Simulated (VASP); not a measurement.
# Re (I4/mmm) in VASP: notebook, part 2 of 2

VASP 6.6.1. Earlier steps stand in the parts before.

## Step 5: Single point, PBEsol (strain +0.015 along x and y, +0.030 along z)

The input, INCAR:

```
ALGO = Fast
EDIFF = 1E-6
ENCUT = 520
GGA = PS
ISIF = 2
ISMEAR = 0
LASPH = True
LCHARG = False
LREAL = False
LWAVE = False
NBANDS = 10
NELM = 100
PREC = Accurate
SIGMA = 0.15
```

The input, KPOINTS:

```
k-points
0
Gamma
  20 20 20
```

The input, POSCAR:

```
Re
1.0
    0.0000000000      2.0046250000      2.0342500000
    2.0046250000      0.0000000000      2.0342500000
    2.0046250000      2.0046250000      0.0000000000
Re
1
Direct
    0.0000000000      0.0000000000      0.0000000000
```

Potentials or basis: VASP PAW PBE potentials, release 64 (Re).

Started as:

```bash
cat potpaw_PBE.64/Re/POTCAR > POTCAR
mpirun -np 1 vasp_std > vasp.out
```

OUTCAR:

```text
EDIFF = 1E-6
   ENCUT = 520
   GGA = PS
   ISIF = 2
   ISMEAR = 0
   LASPH = True
   LREAL = False
   NELM = 100
   PREC = Accurate

 ion  position               nearest neighbor table
   1  0.000  0.000  0.000-

  LATTYP: Found a body centered tetragonal cell.
 ALAT       =     2.8349678625
 C/A-ratio  =     1.4351132702

  Lattice vectors:

 A1 = (  -2.0046250000,   0.0000000000,   2.0342500000)
 A2 = (   2.0046250000,   0.0000000000,   2.0342500000)
 A3 = (   0.0000000000,   2.0046250000,  -2.0342500000)

Analysis of symmetry for initial positions (statically):
=====================================================================
 Subroutine PRICEL returns:
 Original cell was already a primitive cell.

 Routine SETGRP: Setting up the symmetry group for a
 body centered tetragonal supercell.

 Subroutine GETGRP returns: Found 16 space group operations
 (whereof 16 operations were pure point group operations)
 out of a pool of 16 trial point group operations.

The static configuration has the point symmetry D_4h.

Analysis of symmetry for dynamics (positions and initial velocities):
=====================================================================
 Subroutine PRICEL returns:
 Original cell was already a primitive cell.

 Routine SETGRP: Setting up the symmetry group for a
 body centered tetragonal supercell.

 Subroutine GETGRP returns: Found 16 space group operations
 (whereof 16 operations were pure point group operations)
 out of a pool of 16 trial point group operations.

The dynamic configuration has the point symmetry D_4h.

 Subroutine INISYM returns: Found 16 space group operations
 (whereof 16 operations are pure point group operations),
 and found     1 'primitive' translations

----------------------------------------------------------------------------------------

                                     Primitive cell

  volume of cell :      16.3494

  direct lattice vectors                    reciprocal lattice vectors
     0.000000000  2.004625000  2.034250000    -0.249423209  0.249423209  0.245790832
     2.004625000  0.000000000  2.034250000     0.249423209 -0.249423209  0.245790832
[... 112 lines left out ...]
   LEPSILON=     F    determine dielectric tensor
   LRPA    =     F    only Hartree local field effects (RPA)
 non-spin polarized calculation
 RMM-DIIS sequential band-by-band and
 Gauss-broadening in eV      SIGMA  =   0.15
  energy-cutoff  :      520.00
  volume of cell :       16.35
 maximum number of plane-waves:       452
 NGX is ok and might be reduce to    24

 number of electron       7.0000000 magnetization

 Free energy of the ion-electron system (eV)
  ---------------------------------------------------
  ext. energy  EPLUGINS =         0.00000000
  ---------------------------------------------------
  free energy    TOTEN  =       -13.09588716 eV

  energy without entropy =      -13.08528110  energy(sigma->0) =      -13.09058413

 E-fermi :   6.7247     XC(G=0): -13.2501

 val. band max:        6.7237159285   @ k =   0.3000   0.1000   0.2000
 cond. band min:       6.7274960766   @ k =  -0.2000   0.2500   0.1000
 fundamental gap:      0.0037801481
 Fermi energy:         6.7247031322

 k-point     1 :       0.0000    0.0000    0.0000
  band No.  band energies     occupation
      1      -2.6954      2.00000
      2       4.9466      2.00000
      3       5.1361      2.00000
      4       5.1361      2.00000
      5       7.6521      0.00000
      6       7.9076      0.00000
      7      20.5618      0.00000
      8      25.3122      0.00000
      9      25.7444      0.00000
     10      25.7446      0.00000
[... 287 lines left out ...]
 k-point    24 :      -0.3500    0.0500    0.0000
  band No.  band energies     occupation
      1       0.5076      2.00000
      2       4.9761      2.00000
      3       5.1355      2.00000
      4       5.2802      2.00000
      5       8.8008      0.00000
      6       9.6015      0.00000
      7      17.4468      0.00000
      8      21.3705      0.00000
      9      26.4865      0.00000
     10      28.1867      0.00000

 [... further k-points ...]

------------------------ aborting loop because EDIFF is reached ----------------------------------------

  FORCE on cell =-STRESS in cart. coord.  units (eV):
  Direction    XX          YY          ZZ          XY          YZ          ZX
  --------------------------------------------------------------------------------------
  -------------------------------------------------------------------------------------
  Total       -3.4423479     -3.4423479     -3.7946506      0.0000000      0.0000000      0.0000000
  in kB     -337.3375866   -337.3375866   -371.8619793      0.0000000      0.0000000      0.0000000
  external PRESSURE =    -348.8457175 kB  Pullay stress =       0.0000000 kB

 VOLUME and BASIS-vectors are now :
 -----------------------------------------------------------------------------
  energy-cutoff  :      520.00
  volume of cell :       16.35
      direct lattice vectors                 reciprocal lattice vectors
     0.000000000  2.004625000  2.034250000    -0.249423209  0.249423209  0.245790832
     2.004625000  0.000000000  2.034250000     0.249423209 -0.249423209  0.245790832
     2.004625000  2.004625000  0.000000000     0.249423209  0.249423209 -0.245790832

 POSITION                                       TOTAL-FORCE (eV/Angst)
 -----------------------------------------------------------------------------------
      0.00000      0.00000      0.00000         0.000000     -0.000000      0.000000
 -----------------------------------------------------------------------------------
    total drift:                                0.000000     -0.000000     -0.000000

  FREE ENERGIE OF THE ION-ELECTRON SYSTEM (eV)
  ---------------------------------------------------
  free  energy   TOTEN  =       -13.0958871570 eV

  energy  without entropy=      -13.0852811027  energy(sigma->0) =      -13.09058413
```

OSZICAR:

```text
N       E                     dE             d eps       ncg     rms          rms(c)
DAV:   1     0.404321495973E+01    0.40432E+01   -0.33686E+03 20274   0.758E+02
DAV:   2    -0.135996956916E+02   -0.17643E+02   -0.16337E+02 19768   0.154E+02
DAV:   3    -0.139652327933E+02   -0.36554E+00   -0.35069E+00 21208   0.352E+01
DAV:   4    -0.139722475708E+02   -0.70148E-02   -0.66737E-02 20994   0.115E+00
DAV:   5    -0.139671077743E+02    0.51398E-02   -0.74608E-01 18760   0.146E-01    0.256E+01
RMM:   6    -0.132660670014E+02    0.70104E+00   -0.11426E-01 14237   0.137E+01    0.848E+00
RMM:   7    -0.131007412655E+02    0.16533E+00   -0.97275E-01 19429   0.127E+01    0.178E+00
RMM:   8    -0.130963969485E+02    0.43443E-02   -0.55982E-03 16287   0.292E+00    0.264E-01
RMM:   9    -0.130958434337E+02    0.55351E-03   -0.15785E-02 19729   0.911E-01    0.589E-02
RMM:  10    -0.130959030372E+02   -0.59603E-04   -0.81904E-04 19844   0.224E-01    0.465E-02
RMM:  11    -0.130958853860E+02    0.17651E-04   -0.15361E-04 17305   0.221E-01    0.591E-03
RMM:  12    -0.130958867585E+02   -0.13725E-05   -0.42858E-05 18004   0.674E-02    0.102E-02
RMM:  13    -0.130958871570E+02   -0.39853E-06   -0.62442E-06 14018   0.237E-02
   1 F= -.13095887E+02 E0= -.13090584E+02  d E =-.106061E-01
```

stdout:

```text
POSCAR found type information on POSCAR Re
 POSCAR found :  1 types and       1 ions
 scaLAPACK will be used
 -----------------------------------------------------------------------------
|                                                                             |
|                                                                             |
|     You enforced a specific xc type in the INCAR file but a different       |
|     I HOPE YOU KNOW WHAT YOU ARE DOING!                                     |
|                                                                             |
 -----------------------------------------------------------------------------

 LDA part: xc-table for (Slater+PW92), standard interpolation
 POSCAR, INCAR and KPOINTS ok, starting setup
 FFT: planning ... GRIDC
 FFT: planning ... GRID_SOFT
 FFT: planning ... GRID
 WAVECAR not read
 entering main loop
```

It took 3.5 min on 1 thread of Oxide Virtual Turin-like, shared host; peak memory 0.2 GiB.

Results:

| Quantity | Value |
| --- | --- |
| Free energy | -13.0959 eV |
| Pressure | -34.9 GPa |
| Band gap on the k mesh | zero (an odd number of electrons rules out a gap without spin polarisation) |

Stress tensor (GPa, compression positive):
```
-33.73   0.00   0.00
  0.00 -33.73   0.00
  0.00   0.00 -37.19
```

Caveat: the cell differs from its parent crystal (strain +0.015 along x and y, +0.030 along z); the cell stands under tension; the PAW data sets were made with another functional, which shifts forces and pressure a little; spin-orbit coupling is left out, which moves the levels of the heavy elements.

## Step 6: Single point, PBEsol (strain +0.030 along x and y, +0.015 along z)

Edit INCAR of step 5 so:

```diff
@@ -1,2 +1,2 @@
-ALGO = Fast
+ALGO = Normal
 EDIFF = 1E-6
@@ -11,3 +11,3 @@
 NBANDS = 10
-NELM = 100
+NELM = 60
 PREC = Accurate
```

KPOINTS is that of step 5.

The input, POSCAR:

```
Re
1.0
    0.0000000000      2.0342500000      2.0046250000
    2.0342500000      0.0000000000      2.0046250000
    2.0342500000      2.0342500000      0.0000000000
Re
1
Direct
    0.0000000000      0.0000000000      0.0000000000
```

Potentials or basis: VASP PAW PBE potentials, release 64 (Re).

Started as:

```bash
cat potpaw_PBE.64/Re/POTCAR > POTCAR
mpirun -np 1 vasp_std > vasp.out
```

Run time: 2.9 min. Hardware: 1 thread of Oxide Virtual Turin-like, shared host; peak memory 0.2 GiB.

Results (log left out):

| Item | Value |
| --- | --- |
| Free energy | -13.0412 eV |
| Pressure | -38.0 GPa |
| Band gap on the k mesh | zero (an odd number of electrons rules out a gap without spin polarisation) |

Stress tensor (GPa, compression positive):
```
-39.07   0.00   0.00
  0.00 -39.07   0.00
  0.00   0.00 -35.88
```

Levels at points of the mesh, in eV from the Fermi level:
```
           k point  band 1  band 2  band 3  band 4  band 5  band 6  band 7  band 8
(0.00, 0.00, 0.00)   -9.32   -1.68   -1.68   -1.49    0.91    1.15   13.82   18.64
(0.50, 0.00, 0.00)   -6.05   -1.88   -1.68    0.08    3.10    3.21    8.30   13.28
(0.50, 0.50, 0.00)   -5.83   -5.07    2.55    3.09    3.78    3.78   11.16   11.18
(0.50, 0.00, 0.50)   -5.85   -5.05    2.27    3.10    3.67    3.86   10.82   11.34
```

Caveat: the cell differs from its parent crystal (strain +0.030 along x and y, +0.015 along z); the cell stands under tension; the PAW data sets were made with another functional, which shifts forces and pressure a little; spin-orbit coupling is left out, which moves the levels of the heavy elements.

## Step 7: Overview

```tsv
cell	gap on the mesh (eV)	pressure (GPa)
a = 2.793, b = 2.793, c = 2.835 Å, angles 59.5, 59.5, 61.0°, 1 atom	none	-23.2
a = 2.814, b = 2.814, c = 2.835 Å, angles 59.8, 59.8, 60.5°, 1 atom	none	-27.5
a = 2.835, b = 2.835, c = 2.877 Å, angles 59.5, 59.5, 61.0°, 1 atom	none	-34.7
a = 2.856, b = 2.856, c = 2.835 Å, angles 60.2, 60.2, 59.5°, 1 atom	none	-34.9
a = 2.856, b = 2.856, c = 2.877 Å, angles 59.8, 59.8, 60.5°, 1 atom	none	-38.0
```

Alike in all rows: task single point; level PBEsol; potentials or basis VASP PAW PBE potentials, release 64 (Re); no spin polarisation; k mesh 20 × 20 × 20; cutoff (eV) 520; smearing gaussian 0.15 eV.

Caveats: the PAW data sets were made with another functional, which shifts forces and pressure a little; spin-orbit coupling is left out, which moves the levels of the heavy elements; the cell stands under tension (at least some runs); the stress differs along the axes, from -26 to -18 GPa (at least some runs); the stress differs along the axes, from -37 to -30 GPa (at least some runs).

Absolute energies hang on the potentials; compare differences alone.
